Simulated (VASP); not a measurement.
H2W12N, 15 atoms in the cell. The cell holds a slab with vacuum, 15 atoms: a = 5.472 Å, b = 5.472 Å, c = 23.082 Å, α = 90.00°, β = 90.00°, γ = 109.47°. 

| Item | Value |
| --- | --- |
| Program | VASP 6.6.1 |
| Task | single point |
| Functional | PBE |
| Dispersion | D3(BJ) |
| Potentials or basis | VASP PAW PBE potentials, release 64 (W_sv, N, H) |
| Cutoff | 520 eV |
| k mesh | 4 × 4 × 1 |
| Occupations | gaussian, width 0.1 eV |
| Spin | no spin polarisation |
| Dipole correction | yes |
| Further INCAR settings | LREAL = Auto; ALGO = Normal; EDIFF = 1e-06; NBANDS = 100 |

Potentials or basis: VASP PAW PBE potentials, release 64 (W_sv, N, H).

The run is started by

```bash
$ cat potpaw_PBE.64/W_sv/POTCAR potpaw_PBE.64/N/POTCAR potpaw_PBE.64/H/POTCAR > POTCAR
$ mpirun -np 1 vasp_std > vasp.out
```

Hardware: 1 thread of Intel Xeon 8481C (shared host).

**Question.** Estimate the wall time of this run.

**Answer.** Wall time 30 min on 1 thread of Intel Xeon 8481C (shared host), peak memory 0.9 GiB. Counts: scf iterations 32, k points 10.
